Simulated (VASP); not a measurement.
# ZrSi2 (Cmcm) in VASP: notebook, part 2 of 2

VASP 6.6.1. The steps go on from the part before.

### Step 4. Single point, PBE+D4 (16.36 Å³/atom)

This run uses another cell than the first one, of 16.36 Å³/atom.

File INCAR:

```
SYSTEM = ZrSi2
ALGO = Normal
EDIFF = 1E-6
ENCUT = 520
GGA = PE
ISIF = 2
ISMEAR = 0
IVDW = 13
LASPH = .TRUE.
LCHARG = .FALSE.
LREAL = .FALSE.
LWAVE = .FALSE.
NBANDS = 29
NELM = 100
PREC = Accurate
SIGMA = 0.05
```

File KPOINTS:

```
k-points
0
G
  6 6 6
  0 0 0
```

File POSCAR:

```
ZrSi2
1.0
    1.8454121737     -7.2815894805      0.0000000000
    1.8454121737      7.2815894805      0.0000000000
    0.0000000000      0.0000000000      3.6526709229
Zr Si
2 4
Direct
    0.6045075734      0.3954924266      0.2500000000
    0.3954924266      0.6045075734      0.7500000000
    0.9459545136      0.0540454864      0.2500000000
    0.0540454864      0.9459545136      0.7500000000
    0.2500174410      0.7499825590      0.2500000000
    0.7499825590      0.2500174410      0.7500000000
```

Potentials or basis: VASP PAW PBE potentials, release 64 (Zr_sv, Si).

On the command line:

```bash
cat potpaw_PBE.64/Zr_sv/POTCAR potpaw_PBE.64/Si/POTCAR > POTCAR
mpirun -np 1 vasp_std > vasp.out
```

OUTCAR:

```text
SYSTEM = ZrSi2
   EDIFF = 1E-6
   ENCUT = 520
   GGA = PE
   ISIF = 2
   ISMEAR = 0
   IVDW = 13
   LASPH = .TRUE.
   LREAL = .FALSE.
   NELM = 100
   PREC = Accurate

 ion  position               nearest neighbor table
   1  0.605  0.395  0.250-   4 2.70   4 2.70   4 2.70   4 2.70   6 2.80   6 2.80   5 2.81   5 2.81
                             3 2.96   3 2.96   2 3.55   2 3.55
   2  0.395  0.605  0.750-   3 2.70   3 2.70   3 2.70   3 2.70   5 2.80   5 2.80   6 2.81   6 2.81
                             4 2.96   4 2.96   1 3.55   1 3.55
   3  0.946  0.054  0.250-   4 2.41   4 2.41   2 2.70   2 2.70   2 2.70   2 2.70   1 2.96   1 2.96

   4  0.054  0.946  0.750-   3 2.41   3 2.41   1 2.70   1 2.70   1 2.70   1 2.70   2 2.96   2 2.96

   5  0.250  0.750  0.250-   6 2.60   6 2.60   6 2.60   6 2.60   2 2.80   2 2.80   1 2.81   1 2.81

   6  0.750  0.250  0.750-   5 2.60   5 2.60   5 2.60   5 2.60   1 2.80   1 2.80   2 2.81   2 2.81

  LATTYP: Found a base centered orthorhombic cell.
 ALAT       =     3.6908243474
 B/A-ratio  =     3.9457794764
 C/A-ratio  =     0.9896626279

  Lattice vectors:

 A1 = (   1.8454121737,  -7.2815894805,   0.0000000000)
 A2 = (   1.8454121737,   7.2815894805,   0.0000000000)
 A3 = (   0.0000000000,   0.0000000000,   3.6526709229)

Analysis of symmetry for initial positions (statically):
=====================================================================
 Subroutine PRICEL returns:
 Original cell was already a primitive cell.

 Routine SETGRP: Setting up the symmetry group for a
 base centered orthorhombic supercell.

 Subroutine GETGRP returns: Found  8 space group operations
 (whereof  4 operations were pure point group operations)
 out of a pool of  8 trial point group operations.

The static configuration has the point symmetry C_2h.
 The point group associated with its full space group is D_2h.

Analysis of symmetry for dynamics (positions and initial velocities):
=====================================================================
 Subroutine PRICEL returns:
 Original cell was already a primitive cell.

 Routine SETGRP: Setting up the symmetry group for a
 base centered orthorhombic supercell.

 Subroutine GETGRP returns: Found  8 space group operations
 (whereof  4 operations were pure point group operations)
 out of a pool of  8 trial point group operations.

The dynamic configuration has the point symmetry C_2h.
 The point group associated with its full space group is D_2h.

 Subroutine INISYM returns: Found  8 space group operations
 (whereof  4 operations are pure point group operations),
 and found     1 'primitive' translations

----------------------------------------------------------------------------------------

                                     Primitive cell

  volume of cell :      98.1658

  direct lattice vectors                    reciprocal lattice vectors
     1.845412174 -7.281589481  0.000000000     0.270942181 -0.068666326  0.000000000
     1.845412174  7.281589481  0.000000000     0.270942181  0.068666326  0.000000000
     0.000000000  0.000000000  3.652670923     0.000000000  0.000000000  0.273772267

  length of vectors
     7.511796819  7.511796819  3.652670923     0.279508014  0.279508014  0.273772267

  position of ions in fractional coordinates (direct lattice)
[... 46 lines left out ...]
  0.333333 -0.000000  0.000000      4.000000
  0.500000  0.000000  0.000000      2.000000
  0.166667  0.166667  0.000000      2.000000
  0.333333  0.166667  0.000000      4.000000
[... 16 lines left out ...]
  0.333333  0.333333  0.166667      4.000000
  0.500000  0.333333  0.166667      8.000000
 [... further k-points ...]
   k-points           NKPTS =     52   k-points in BZ     NKDIM =     52   number of bands    NBANDS=     29
   number of dos      NEDOS =    301   number of ions     NIONS =      6
   total plane-waves  NPLWV =  87808
   dimension x,y,z NGX =    56 NGY =   56 NGZ =   28
   dimension x,y,z NGXF=   112 NGYF=  112 NGZF=   56
   ions per type =               2   4
   NGX,Y,Z   is equivalent  to a cutoff of  12.39, 12.39, 12.74 a.u.
   NGXF,Y,Z  is equivalent  to a cutoff of  24.79, 24.79, 25.49 a.u.
 SYSTEM =  ZrSi2
   PREC   = accura    normal or accurate (medium, high low for compatibility)
   ISTART =      0    job   : 0-new  1-cont  2-samecut
   ICHARG =      2    charge: 1-file 2-atom 10-const
   ISPIN  =      1    spin polarized calculation?
   LNONCOLLINEAR =      F non collinear calculations
   LSORBIT =      F    spin-orbit coupling
   LASPH  =      T    aspherical Exc in radial PAW
   ENCUT  =  520.0 eV  38.22 Ry    6.18 a.u.  13.97 13.97  6.79*2*pi/ulx,y,z
   NELM   =    100;   NELMIN=  2; NELMDL= -5     # of ELM steps
   EDIFF  = 0.1E-05   stopping-criterion for ELM
   LREAL  =      F    real-space projection
   EDIFFG = 0.1E-04   stopping-criterion for IOM
   NSW    =      0    number of steps for IOM
   IBRION =     -1    ionic relax: 0-MD 1-quasi-New 2-CG
   NFREE  =      0    steps in history (QN), initial steepest desc. (CG)
   ISIF   =      2    stress and relaxation
   ISYM   =      2    0-nonsym 1-usesym 2-fastsym
   POTIM  = 0.5000    time-step for ionic-motion
   TEBEG  =    0.0;   TEEND  =   0.0 temperature during run
   PSTRESS=    0.0 pullay stress
   NELECT =      40.0000    total number of electrons
   NUPDOWN=      -1.0000    fix difference up-down
   EMIN   =  10.00;   EMAX   =-10.00  energy-range for DOS
   EFERMI =   0.00;   METHOD = LEGACY
   ISMEAR =     0;   SIGMA  =   0.05  broadening in eV -4-tet -1-fermi 0-gaus
   EFERMI_NEDOS =   21; number of points for ismear=-14 and -15
   IALGO  =     38    algorithm
   IMIX   =      4    mixing-type and parameters
     AMIX     =   0.40;   BMIX     =  1.00
     AMIX_MAG =   1.60;   BMIX_MAG =  1.00
  volume/ion in A,a.u.               =      16.36       110.41
  Fermi-wavevector in a.u.,A,eV,Ry     =   1.213691  2.293543 20.042005  1.473046
  Thomas-Fermi vector in A             =   2.349135
   LORBIT       =      0    0 simple, 1 ext, 2 COOP (PROOUT), +10 PAW based schemes
   GGA     = PE    functional components
   LHFCALC =     F    Hartree Fock is set to
   AEXX    =    0.0000 exact exchange contribution
   IVDW    =    13    specifies the selected vdW correction
   LEPSILON=     F    determine dielectric tensor
   LRPA    =     F    only Hartree local field effects (RPA)
 non-spin polarized calculation
 Gauss-broadening in eV      SIGMA  =   0.05
  energy-cutoff  :      520.00
  volume of cell :       98.17
 maximum number of plane-waves:      2668
   NGX = 27   NGY = 27   NGZ = 13

 number of electron      39.9999998 magnetization

 Free energy of the ion-electron system (eV)
  ---------------------------------------------------
  ext. energy  EPLUGINS =         0.00000000
  ---------------------------------------------------
  free energy    TOTEN  =       -42.68012728 eV

  energy without entropy =      -42.67825522  energy(sigma->0) =      -42.67919125

 E-fermi :  10.3890     XC(G=0): -11.3700

 val. band max:       10.3801432346   @ k =   0.3333   0.3333   0.1667
 cond. band min:      10.4089191957   @ k =   0.5000   0.5000   0.5000
 fundamental gap:      0.0287759610
 Fermi energy:        10.3889618947

 k-point     1 :       0.0000    0.0000    0.0000
  band No.  band energies     occupation
      1     -38.3902      2.00000
      2     -38.3747      2.00000
      3     -16.6546      2.00000
      4     -16.5015      2.00000
      5     -16.4746      2.00000
      6     -16.4629      2.00000
[... 757 lines left out ...]
     28      14.2275      0.00000
     29      14.3271      0.00000

 [... further k-points ...]

------------------------ aborting loop because EDIFF is reached ----------------------------------------

  DFT-D4 for vdW energy calculation

  Edisp (eV):   -2.18625

  FORCE on cell =-STRESS in cart. coord.  units (eV):
  Direction    XX          YY          ZZ          XY          YZ          ZX
  --------------------------------------------------------------------------------------
  -------------------------------------------------------------------------------------
  Total       0.02219     0.01840    -0.00919     0.00000    -0.00000     0.00000
  in kB       0.36211     0.30029    -0.14999     0.00000    -0.00000     0.00000
  external pressure =        0.17 kB  Pullay stress =        0.00 kB

 VOLUME and BASIS-vectors are now :
 -----------------------------------------------------------------------------
  energy-cutoff  :      520.00
  volume of cell :       98.17
      direct lattice vectors                 reciprocal lattice vectors
     1.845412174 -7.281589481  0.000000000     0.270942181 -0.068666326  0.000000000
     1.845412174  7.281589481  0.000000000     0.270942181  0.068666326  0.000000000
     0.000000000  0.000000000  3.652670923     0.000000000  0.000000000  0.273772267

 POSITION                                       TOTAL-FORCE (eV/Angst)
 -----------------------------------------------------------------------------------
      1.84541     -1.52196      0.91317         0.000000     -0.003318     -0.000000
      1.84541      1.52196      2.73950         0.000000      0.003318     -0.000000
      1.84541     -6.49452      0.91317         0.000000     -0.004903      0.000000
      1.84541      6.49452      2.73950         0.000000      0.004903      0.000000
      1.84541      3.64054      0.91317         0.000000     -0.000489     -0.000000
      1.84541     -3.64054      2.73950         0.000000      0.000489     -0.000000
 -----------------------------------------------------------------------------------
    total drift:                               -0.000000      0.000000     -0.000000

  FREE ENERGIE OF THE ION-ELECTRON SYSTEM (eV)
  ---------------------------------------------------
  free  energy   TOTEN  =       -44.8663788203 eV

  energy  without entropy=      -44.8645067612  energy(sigma->0) =      -44.86544279
```

OSZICAR:

```text
N       E                     dE             d eps       ncg     rms          rms(c)
DAV:   1     0.261259279291E+03    0.26126E+03   -0.19402E+04  3016   0.129E+03
DAV:   2    -0.221149627944E+02   -0.28337E+03   -0.27632E+03  3465   0.327E+02
DAV:   3    -0.432478223896E+02   -0.21133E+02   -0.20896E+02  5328   0.674E+01
DAV:   4    -0.441868082323E+02   -0.93899E+00   -0.93640E+00  4060   0.138E+01
DAV:   5    -0.442276755621E+02   -0.40867E-01   -0.40860E-01  4650   0.223E+00    0.248E+01
DAV:   6    -0.427397440336E+02    0.14879E+01   -0.50030E+00  3732   0.107E+01    0.103E+01
DAV:   7    -0.426898379233E+02    0.49906E-01   -0.62720E-01  4726   0.355E+00    0.297E+00
DAV:   8    -0.426799719694E+02    0.98660E-02   -0.53177E-02  3861   0.125E+00    0.644E-01
DAV:   9    -0.426800563040E+02   -0.84335E-04   -0.42877E-03  3886   0.420E-01    0.236E-01
DAV:  10    -0.426801061767E+02   -0.49873E-04   -0.51992E-04  4398   0.142E-01    0.764E-02
DAV:  11    -0.426801310525E+02   -0.24876E-04   -0.10047E-04  3868   0.676E-02    0.197E-02
DAV:  12    -0.426801278533E+02    0.31992E-05   -0.50963E-06  3677   0.174E-02    0.613E-03
DAV:  13    -0.426801272795E+02    0.57379E-06   -0.71517E-07  2247   0.572E-03
   1 F= -.44866379E+02 E0= -.44865443E+02  d E =-.187206E-02
```

stdout:

```text
POSCAR found type information on POSCAR ZrSi
 POSCAR found :  2 types and       6 ions
 scaLAPACK will be used
 LDA part: xc-table for (Slater+PW92), standard interpolation
 POSCAR, INCAR and KPOINTS ok, starting setup
 FFT: planning ... GRIDC
 FFT: planning ... GRID_SOFT
 FFT: planning ... GRID
 WAVECAR not read
 entering main loop
```

Wall time 2.3 min (1 thread of AMD EPYC 9R45 (Zen 5), shared host); peak memory 0.31 GiB.

What came out:

```
Free energy                : -44.8664 eV
Pressure                   : 0.0 GPa
Largest force              : 0.005 eV/Å
Band gap on the k mesh     : zero (bands 20 and 21 overlap by 0.83 eV)
Dispersion energy per atom : -0.364 eV
```

Forces in eV/Å, atoms in the order of the input:
```
Zr   0.000 -0.003  0.000
Zr   0.000  0.003  0.000
Si   0.000 -0.005  0.000
Si   0.000  0.005  0.000
Si   0.000  0.000  0.000
Si   0.000  0.000  0.000
```

Levels at points of the mesh, in eV from the Fermi level:
```csv
k point,band 18,band 19,band 20,band 21,band 22,band 23
"(0.00, 0.00, 0.00)",-2.49,-2.39,-0.08,0.99,1.35,1.40
"(0.50, 0.00, 0.00)",-1.62,-0.93,-0.55,-0.52,0.89,0.92
"(0.50, 0.50, 0.00)",-2.02,-1.53,0.31,0.90,1.08,1.37
"(0.00, 0.00, 0.50)",-2.03,-0.16,-0.16,0.14,0.14,1.49
"(0.50, 0.00, 0.50)",-3.30,-2.28,-2.28,2.16,2.16,3.04
"(0.50, 0.50, 0.50)",-2.39,-1.02,-1.02,0.02,0.02,2.24
```

### Step 5. Single point, PBE+D3(BJ) (16.59 Å³/atom)

This run uses another cell than the first one, of 16.59 Å³/atom.

File INCAR:

```
  PREC = Accurate
  ENCUT = 520
  EDIFF = 1E-6
  ISMEAR = 0
  SIGMA = 0.05
  LREAL = F
  LASPH = T
  NELM = 80
  ALGO = Normal
  ISIF = 2
  LWAVE = F
  LCHARG = F
  GGA = PE
  IVDW = 12
  NBANDS = 29
```

File KPOINTS:

```
Automatic mesh
0
Gamma
  6 6 6
```

File POSCAR:

```
ZrSi2
1.0
    1.8540357408     -7.3278129543      0.0000000000
    1.8540357408      7.3278129543      0.0000000000
    0.0000000000      0.0000000000      3.6640655036
Zr Si
2 4
Direct
    0.6046738070      0.3953261930      0.2500000000
    0.3953261930      0.6046738070      0.7500000000
    0.9462243317      0.0537756683      0.2500000000
    0.0537756683      0.9462243317      0.7500000000
    0.2500247661      0.7499752339      0.2500000000
    0.7499752339      0.2500247661      0.7500000000
```

Potentials or basis: VASP PAW PBE potentials, release 64 (Zr_sv, Si).

On the command line:

```bash
cat potpaw_PBE.64/Zr_sv/POTCAR potpaw_PBE.64/Si/POTCAR > POTCAR
mpirun -np 1 vasp_std > vasp.out
```

OUTCAR:

```text
PREC = Accurate
   ENCUT = 520
   EDIFF = 1E-6
   ISMEAR = 0
   LREAL = F
   LASPH = T
   NELM = 80
   ISIF = 2
   GGA = PE
   IVDW = 12
 IVDW          = 12

 ion  position               nearest neighbor table
   1  0.605  0.395  0.250-   4 2.71   4 2.71   4 2.71   4 2.71   6 2.81   6 2.81   5 2.82   5 2.82
                             3 2.97   3 2.97   2 3.57   2 3.57
   2  0.395  0.605  0.750-   3 2.71   3 2.71   3 2.71   3 2.71   5 2.81   5 2.81   6 2.82   6 2.82
                             4 2.97   4 2.97   1 3.57   1 3.57
   3  0.946  0.054  0.250-   4 2.42   4 2.42   2 2.71   2 2.71   2 2.71   2 2.71   1 2.97   1 2.97

   4  0.054  0.946  0.750-   3 2.42   3 2.42   1 2.71   1 2.71   1 2.71   1 2.71   2 2.97   2 2.97

   5  0.250  0.750  0.250-   6 2.61   6 2.61   6 2.61   6 2.61   2 2.81   2 2.81   1 2.82   1 2.82

   6  0.750  0.250  0.750-   5 2.61   5 2.61   5 2.61   5 2.61   1 2.81   1 2.81   2 2.82   2 2.82

  LATTYP: Found a base centered orthorhombic cell.
 ALAT       =     3.7080714816
 B/A-ratio  =     3.9523579794
 C/A-ratio  =     0.9881323814

  Lattice vectors:

 A1 = (   1.8540357408,  -7.3278129543,   0.0000000000)
 A2 = (   1.8540357408,   7.3278129543,   0.0000000000)
[... 190 lines left out ...]
 fundamental gap:      0.0819576921
 Fermi energy:        10.1995205951

 k-point     1 :       0.0000    0.0000    0.0000
  band No.  band energies     occupation
      1     -38.6168      2.00000
      2     -38.6027      2.00000
      3     -16.8636      2.00000
      4     -16.7196      2.00000
      5     -16.6947      2.00000
      6     -16.6851      2.00000
[... 757 lines left out ...]
     28      13.9925      0.00000
     29      14.0930      0.00000

 [... further k-points ...]

------------------------ aborting loop because EDIFF is reached ----------------------------------------

 Edisp (eV)   -2.92300

 E8    (eV) :    -1.3279

  FORCE on cell =-STRESS in cart. coord.  units (eV):
  Direction    XX          YY          ZZ          XY          YZ          ZX
  --------------------------------------------------------------------------------------
  -------------------------------------------------------------------------------------
  Total      -1.97295    -1.97910    -1.98055     0.00000     0.00000     0.00000
  in kB     -31.74980   -31.84885   -31.87204     0.00000     0.00000     0.00000
  external pressure =      -31.82 kB  Pullay stress =        0.00 kB

 VOLUME and BASIS-vectors are now :
 -----------------------------------------------------------------------------
  energy-cutoff  :      520.00
  volume of cell :       99.56
      direct lattice vectors                 reciprocal lattice vectors
     1.854035741 -7.327812954  0.000000000     0.269681964 -0.068233183  0.000000000
     1.854035741  7.327812954  0.000000000     0.269681964  0.068233183  0.000000000
     0.000000000  0.000000000  3.664065504     0.000000000  0.000000000  0.272920885

 POSITION                                       TOTAL-FORCE (eV/Angst)
 -----------------------------------------------------------------------------------
      1.85404     -1.53406      0.91602         0.000000     -0.002654     -0.000000
      1.85404      1.53406      2.74805         0.000000      0.002654      0.000000
      1.85404     -6.53970      0.91602         0.000000     -0.009433     -0.000000
      1.85404      6.53970      2.74805         0.000000      0.009433     -0.000000
      1.85404      3.66354      0.91602         0.000000     -0.000048     -0.000000
      1.85404     -3.66354      2.74805         0.000000      0.000048     -0.000000
 -----------------------------------------------------------------------------------
    total drift:                               -0.000000     -0.000000      0.000000

  FREE ENERGIE OF THE ION-ELECTRON SYSTEM (eV)
  ---------------------------------------------------
  free  energy   TOTEN  =       -45.6259427476 eV

  energy  without entropy=      -45.6241592162  energy(sigma->0) =      -45.62505098
```

stdout:

```text
POSCAR found type information on POSCAR ZrSi
 POSCAR found :  2 types and       6 ions
 scaLAPACK will be used
 LDA part: xc-table for (Slater+PW92), standard interpolation
 POSCAR, INCAR and KPOINTS ok, starting setup
 FFT: planning ... GRIDC
 FFT: planning ... GRID_SOFT
 FFT: planning ... GRID
 WAVECAR not read
 entering main loop
```

It took 2.1 min on 1 thread of AMD EPYC 9R45 (Zen 5), shared host; peak memory 0.32 GiB.

What came out:

| Quantity | Value |
| --- | --- |
| Free energy | -45.6259 eV |
| Pressure | -3.2 GPa |
| Largest force | 0.009 eV/Å |
| Band gap on the k mesh | zero (bands 20 and 21 overlap by 0.77 eV) |
| Dispersion energy per atom | -0.487 eV |

Forces in eV/Å, atoms in the order of the input:
```
Zr   0.000 -0.003  0.000
Zr   0.000  0.003  0.000
Si   0.000 -0.009  0.000
Si   0.000  0.009  0.000
Si   0.000  0.000  0.000
Si   0.000  0.000  0.000
```

Levels at points of the mesh, in eV from the Fermi level:
```tsv
k point	band 16	band 17	band 18	band 19	band 20	band 21	band 22	band 23	band 24	band 25
(0.00, 0.00, 0.00)	-2.50	-2.49	-2.48	-2.35	-0.11	1.01	1.37	1.40	1.51	2.00
(0.50, 0.00, 0.00)	-2.64	-1.83	-1.56	-0.90	-0.52	-0.48	0.88	0.90	2.05	2.24
(0.50, 0.50, 0.00)	-2.77	-2.68	-2.01	-1.51	0.28	0.92	1.08	1.39	1.64	2.15
(0.00, 0.00, 0.50)	-2.57	-1.99	-1.99	-0.15	-0.15	0.12	0.12	1.49	1.49	2.24
(0.50, 0.00, 0.50)	-3.84	-3.28	-3.28	-2.24	-2.24	2.13	2.13	3.00	3.00	3.17
(0.50, 0.50, 0.50)	-3.03	-2.34	-2.34	-0.99	-0.99	0.01	0.01	2.22	2.22	2.93
```

Caveat: three body term missing; the cell stands under tension.

### Step 6. The runs side by side

```tsv
level	cell	gap on the mesh (eV)	pressure (GPa)	largest force (eV/Å)
PBE+D3(BJ)	a = 7.498, b = 7.498, c = 3.645 Å, angles 90.0, 90.0, 151.6°, 6 atoms, atomic positions A	none	-0.7	-
revPBE	a = 7.501, b = 7.501, c = 3.652 Å, angles 90.0, 90.0, 151.5°, 6 atoms, atomic positions B	none	5.2	0.02
PBE+D4	a = 7.512, b = 7.512, c = 3.653 Å, angles 90.0, 90.0, 151.6°, 6 atoms, atomic positions A	none	0.0	-
PBE+D3(BJ)	a = 7.559, b = 7.559, c = 3.664 Å, angles 90.0, 90.0, 151.6°, 6 atoms, atomic positions C	none	-3.2	0.01
```

Alike in all rows: task single point; potentials or basis VASP PAW PBE potentials, release 64 (Zr_sv, Si); no spin polarisation; k mesh 6 × 6 × 6; cutoff (eV) 520; smearing gaussian 0.05 eV.

Caveats: three body term missing (at least some runs); the cell stands under pressure (at least some runs); the PAW data sets were made with another functional, which shifts forces and pressure a little (at least some runs); the cell stands under tension (at least some runs).

Absolute energies hang on the potentials; compare differences alone.

The gap in the log of VASP goes by the Fermi energy; the results here count the filled bands.